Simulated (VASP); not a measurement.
# TaS2 (P-3m1) in VASP: single point with PBEsol

Aim: the single point of TaS2 with PBEsol.

All numbers are computed with VASP 6.6.1; they aren't measurements. Logs are shortened: lines on timing, memory, paths and dates and some standing lists are left out, and cuts for length are marked.

## Step 1: The cell of the first run

Symmetry: P-3m1, No. 164, trigonal system. The conventional cell has a = 3.350 Å, b = 3.350 Å, c = 5.860 Å, α = 90.00°, β = 90.00°, γ = 120.00°. Within 3.2 Å of Ta (site symmetry -3m) lie 6 S at 2.43 Å. Within 3.2 Å of S (site symmetry 3m) lie 3 Ta at 2.43 Å.

## Step 2: Single point, PBEsol

Contents of INCAR:

```
ALGO = Normal
EDIFF = 1E-6
ENCUT = 500
GGA = PS
GGA_COMPAT = False
ISIF = 2
ISMEAR = 1
LASPH = True
LCHARG = False
LREAL = False
LWAVE = False
NBANDS = 18
NELM = 120
PREC = Accurate
SIGMA = 0.01
```

Contents of KPOINTS:

```
k-points
0
Gamma
  10 10 5
```

Contents of POSCAR:

```
TaS2
1.0
    3.3500000000      0.0000000000      0.0000000000
   -1.6750000000      2.9011850000      0.0000000000
    0.0000000000      0.0000000000      5.8600000000
Ta S
1 2
Direct
    0.0000000000      0.0000000000      0.0000000000
    0.3333333333      0.6666666667      0.2500000000
    0.6666666667      0.3333333333      0.7500000000
```

Potentials or basis: VASP PAW PBE potentials, release 64 (Ta_pv, S).

Command:

```bash
cat potpaw_PBE.64/Ta_pv/POTCAR potpaw_PBE.64/S/POTCAR > POTCAR
mpirun -np 1 vasp_std > vasp.out
```

OUTCAR:

```text
EDIFF = 1E-6
   ENCUT = 500
   GGA = PS
   ISIF = 2
   ISMEAR = 1
   LASPH = True
   LREAL = False
   NELM = 120
   PREC = Accurate

 ion  position               nearest neighbor table
   1  0.000  0.000  0.000-   2 2.43   3 2.43   3 2.43   2 2.43   3 2.43   2 2.43
   2  0.333  0.667  0.250-   1 2.43   1 2.43   1 2.43
   3  0.667  0.333  0.750-   1 2.43   1 2.43   1 2.43

  LATTYP: Found a hexagonal cell.
 ALAT       =     3.3500000000
 C/A-ratio  =     1.7492537313

  Lattice vectors:

 A1 = (   3.3500000000,   0.0000000000,   0.0000000000)
 A2 = (  -1.6750000000,   2.9011850000,   0.0000000000)
 A3 = (   0.0000000000,   0.0000000000,   5.8600000000)

Analysis of symmetry for initial positions (statically):
=====================================================================
 Subroutine PRICEL returns:
 Original cell was already a primitive cell.

 Routine SETGRP: Setting up the symmetry group for a
 hexagonal supercell.

 Subroutine GETGRP returns: Found 12 space group operations
 (whereof 12 operations were pure point group operations)
 out of a pool of 24 trial point group operations.

The static configuration has the point symmetry D_3d.

Analysis of symmetry for dynamics (positions and initial velocities):
=====================================================================
 Subroutine PRICEL returns:
 Original cell was already a primitive cell.

 Routine SETGRP: Setting up the symmetry group for a
 hexagonal supercell.

 Subroutine GETGRP returns: Found 12 space group operations
 (whereof 12 operations were pure point group operations)
 out of a pool of 24 trial point group operations.

The dynamic configuration has the point symmetry D_3d.

 Subroutine INISYM returns: Found 12 space group operations
 (whereof 12 operations are pure point group operations),
 and found     1 'primitive' translations

----------------------------------------------------------------------------------------

                                     Primitive cell

  volume of cell :      56.9532

  direct lattice vectors                    reciprocal lattice vectors
     3.350000000  0.000000000  0.000000000     0.298507463  0.172343370  0.000000000
    -1.675000000  2.901185000  0.000000000     0.000000000  0.344686740  0.000000000
     0.000000000  0.000000000  5.860000000     0.000000000  0.000000000  0.170648464

  length of vectors
     3.350000000  3.349999911  5.860000000     0.344686731  0.344686740  0.170648464

  position of ions in fractional coordinates (direct lattice)
     0.000000000  0.000000000  0.000000000
     0.333333333  0.666666667  0.250000000
     0.666666667  0.333333333  0.750000000

  ion indices of the primitive-cell ions
   primitive index   ion index
                 1           1
                 2           2
                 3           3

----------------------------------------------------------------------------------------

 KPOINTS: k-points

Automatic generation of k-mesh.
 Grid dimensions read from file:
 generate k-points for:   10   10    5

 Generating k-lattice:

  Cartesian coordinates                     Fractional coordinates (reciprocal lattice)
     0.029850746  0.017234337  0.000000000     0.100000000 -0.000000000  0.000000000
     0.000000000  0.034468674  0.000000000     0.000000000  0.100000000  0.000000000
     0.000000000  0.000000000  0.034129693     0.000000000  0.000000000  0.200000000

  Length of vectors
     0.034468673  0.034468674  0.034129693

  Shift w.r.t. Gamma in fractional coordinates (k-lattice)
     0.000000000  0.000000000  0.000000000

 Subroutine IBZKPT returns following result:
 ===========================================

 Found     58 irreducible k-points:

 Following reciprocal coordinates:
            Coordinates               Weight
  0.000000  0.000000  0.000000      1.000000
  0.100000  0.000000  0.000000      6.000000
  0.200000  0.000000  0.000000      6.000000
  0.300000 -0.000000  0.000000      6.000000
  0.400000 -0.000000  0.000000      6.000000
  0.500000 -0.000000  0.000000      3.000000
[... 16 lines left out ...]
  0.000000  0.400000  0.200000      6.000000
  0.500000 -0.000000  0.200000      6.000000
 [... further k-points ...]
   k-points           NKPTS =     58   k-points in BZ     NKDIM =     58   number of bands    NBANDS=     18
   number of dos      NEDOS =    301   number of ions     NIONS =      3
   total plane-waves  NPLWV =  27648
   dimension x,y,z NGX =    24 NGY =   24 NGZ =   48
   dimension x,y,z NGXF=    48 NGYF=   48 NGZF=   96
   ions per type =               1   2
   NGX,Y,Z   is equivalent  to a cutoff of  11.91, 11.91, 13.62 a.u.
   NGXF,Y,Z  is equivalent  to a cutoff of  23.82, 23.82, 27.23 a.u.
 SYSTEM =  unknown system
   PREC   = accura    normal or accurate (medium, high low for compatibility)
   ISTART =      0    job   : 0-new  1-cont  2-samecut
   ICHARG =      2    charge: 1-file 2-atom 10-const
   ISPIN  =      1    spin polarized calculation?
   LNONCOLLINEAR =      F non collinear calculations
   LSORBIT =      F    spin-orbit coupling
   LASPH  =      T    aspherical Exc in radial PAW
   ENCUT  =  500.0 eV  36.75 Ry    6.06 a.u.   6.11  6.11 10.68*2*pi/ulx,y,z
   NELM   =    120;   NELMIN=  2; NELMDL= -5     # of ELM steps
   EDIFF  = 0.1E-05   stopping-criterion for ELM
   LREAL  =      F    real-space projection
   EDIFFG = 0.1E-04   stopping-criterion for IOM
   NSW    =      0    number of steps for IOM
   IBRION =     -1    ionic relax: 0-MD 1-quasi-New 2-CG
   NFREE  =      0    steps in history (QN), initial steepest desc. (CG)
   ISIF   =      2    stress and relaxation
   ISYM   =      2    0-nonsym 1-usesym 2-fastsym
   POTIM  = 0.5000    time-step for ionic-motion
   TEBEG  =    0.0;   TEEND  =   0.0 temperature during run
   PSTRESS=    0.0 pullay stress
   NELECT =      23.0000    total number of electrons
   NUPDOWN=      -1.0000    fix difference up-down
   EMIN   =  10.00;   EMAX   =-10.00  energy-range for DOS
   EFERMI =   0.00;   METHOD = LEGACY
   ISMEAR =     1;   SIGMA  =   0.01  broadening in eV -4-tet -1-fermi 0-gaus
   EFERMI_NEDOS =   21; number of points for ismear=-14 and -15
   IALGO  =     38    algorithm
   IMIX   =      4    mixing-type and parameters
     AMIX     =   0.40;   BMIX     =  1.00
     AMIX_MAG =   1.60;   BMIX_MAG =  1.00
  volume/ion in A,a.u.               =      18.98       128.11
  Fermi-wavevector in a.u.,A,eV,Ry     =   1.210073  2.286706 19.922686  1.464276
  Thomas-Fermi vector in A             =   2.345631
   LORBIT       =      0    0 simple, 1 ext, 2 COOP (PROOUT), +10 PAW based schemes
   GGA     = PS    functional components
   LHFCALC =     F    Hartree Fock is set to
   AEXX    =    0.0000 exact exchange contribution
   IVDW    =     0    specifies the selected vdW correction
   LEPSILON=     F    determine dielectric tensor
   LRPA    =     F    only Hartree local field effects (RPA)
 non-spin polarized calculation
 Methfessel and Paxton  Order N= 1 SIGMA  =   0.01
  energy-cutoff  :      500.00
  volume of cell :       56.95
 maximum number of plane-waves:      1462
   NGX = 13   NGY = 13   NGZ = 21

 number of electron      23.0000003 magnetization

 Free energy of the ion-electron system (eV)
  ---------------------------------------------------
  ext. energy  EPLUGINS =         0.00000000
  ---------------------------------------------------
  free energy    TOTEN  =       -24.50639645 eV

  energy without entropy =      -24.50641424  energy(sigma->0) =      -24.50640238

 E-fermi :   5.5406     XC(G=0): -10.6935

 val. band max:        5.5329980142   @ k =  -0.1000   0.3000   0.4000
 cond. band min:       5.5413999904   @ k =   0.0000   0.0000   0.4000
 fundamental gap:      0.0084019761
 Fermi energy:         5.5405764563

 k-point     1 :       0.0000    0.0000    0.0000
  band No.  band energies     occupation
      1     -29.6402      2.00000
      2     -29.6189      2.00000
      3     -29.6189      2.00000
      4      -9.5772      2.00000
      5      -7.4627      2.00000
      6      -1.4657      2.00000
[... 10 lines left out ...]
     17      10.7100      0.00000
     18      11.0155      0.00000

 k-point     2 :       0.1000    0.0000    0.0000
  band No.  band energies     occupation
      1     -29.6488      2.00000
      2     -29.6345      2.00000
      3     -29.6256      2.00000
      4      -9.4189      2.00000
      5      -7.4706      2.00000
      6      -1.2776      2.00000
[... 10 lines left out ...]
     17      11.5430      0.00000
     18      11.6978      0.00000

 k-point     3 :       0.2000    0.0000    0.0000
  band No.  band energies     occupation
      1     -29.7263      2.00000
      2     -29.6434      2.00000
      3     -29.6194      2.00000
      4      -8.9802      2.00000
      5      -7.4897      2.00000
      6      -0.7594      2.00000
[... 10 lines left out ...]
     17      12.5871      0.00000
     18      12.8855      0.00000

 k-point     4 :       0.3000   -0.0000    0.0000
  band No.  band energies     occupation
      1     -29.8203      2.00000
      2     -29.6651      2.00000
      3     -29.6007      2.00000
      4      -8.3876      2.00000
      5      -7.4888      2.00000
      6      -0.2775      2.00000
[... 375 lines left out ...]
      4      -7.8762      2.00000
      5      -7.4316      2.00000
      6      -0.9823      2.00000
[... 10 lines left out ...]
     17      12.0770      0.00000
     18      12.1871      0.00000

 k-point    23 :       0.0000    0.4000    0.2000
  band No.  band energies     occupation
      1     -29.8951      2.00000
      2     -29.6827      2.00000
      3     -29.5856      2.00000
      4      -8.0218      2.00000
      5      -7.2320      2.00000
      6      -1.1443      2.00000
[... 10 lines left out ...]
     17      11.0740      0.00000
     18      11.4870      0.00000

 k-point    24 :       0.5000   -0.0000    0.2000
  band No.  band energies     occupation
      1     -29.9233      2.00000
      2     -29.6893      2.00000
      3     -29.5798      2.00000
      4      -7.8917      2.00000
      5      -7.1142      2.00000
      6      -1.4941      2.00000
[... 10 lines left out ...]
     17      11.2144      0.00000
     18      12.2907      0.00000

 [... further k-points ...]

------------------------ aborting loop because EDIFF is reached ----------------------------------------

  FORCE on cell =-STRESS in cart. coord.  units (eV):
  Direction    XX          YY          ZZ          XY          YZ          ZX
  --------------------------------------------------------------------------------------
  -------------------------------------------------------------------------------------
  Total        0.9344209      0.9344208      3.0293560      0.0000000     -0.0000000      0.0000000
  in kB       26.2866523     26.2866504     85.2202986      0.0000000     -0.0000000      0.0000000
  external PRESSURE =      45.9312004 kB  Pullay stress =       0.0000000 kB

 VOLUME and BASIS-vectors are now :
 -----------------------------------------------------------------------------
  energy-cutoff  :      500.00
  volume of cell :       56.95
      direct lattice vectors                 reciprocal lattice vectors
     3.350000000  0.000000000  0.000000000     0.298507463  0.172343370  0.000000000
    -1.675000000  2.901185000  0.000000000     0.000000000  0.344686740  0.000000000
     0.000000000  0.000000000  5.860000000     0.000000000  0.000000000  0.170648464

 POSITION                                       TOTAL-FORCE (eV/Angst)
 -----------------------------------------------------------------------------------
      0.00000      0.00000      0.00000         0.000000     -0.000000      0.000000
     -0.00000      1.93412      1.46500         0.000000      0.000000      1.033744
      1.67500      0.96706      4.39500        -0.000000      0.000000     -1.033744
 -----------------------------------------------------------------------------------
    total drift:                               -0.000000      0.000000      0.000000

  FREE ENERGIE OF THE ION-ELECTRON SYSTEM (eV)
  ---------------------------------------------------
  free  energy   TOTEN  =       -24.5063964479 eV

  energy  without entropy=      -24.5064142384  energy(sigma->0) =      -24.50640238
```

Run time: 16 s. Hardware: 1 thread of Intel Xeon 6975P-C (Granite Rapids), shared host; peak memory 0.2 GiB.

Results:

| Item | Value |
| --- | --- |
| Free energy | -24.5064 eV |
| Pressure | 4.6 GPa |
| Largest force | 1.034 eV/Å |
| Band gap on the k mesh | zero (an odd number of electrons rules out a gap without spin polarisation) |

Forces in eV/Å, atoms in the order of the input:
```
Ta   0.000  0.000  0.000
S    0.000  0.000  1.034
S    0.000  0.000 -1.034
```

Stress tensor (GPa, compression positive):
```
2.63 0.00 0.00
0.00 2.63 0.00
0.00 0.00 8.52
```

Levels at points of the mesh, in eV from the Fermi level:
```
           k point  band 10  band 11  band 12  band 13  band 14  band 15
(0.00, 0.00, 0.00)    -0.73    -0.73     0.03     0.03     0.27     4.13
(0.50, 0.00, 0.00)    -3.44    -2.22    -0.81     2.45     3.00     4.48
```

Caveat: the stress differs along the axes, from 3 to 9 GPa; the PAW data sets were made with another functional, which shifts forces and pressure a little; spin-orbit coupling is left out, which moves the levels of the heavy elements; this functional lacks dispersion, which binds layers or chains, so the pressure and a relaxed spacing across them are unreliable; an odd number of electrons without spin polarisation forces a metal; a magnetic or distorted state may lie lower.
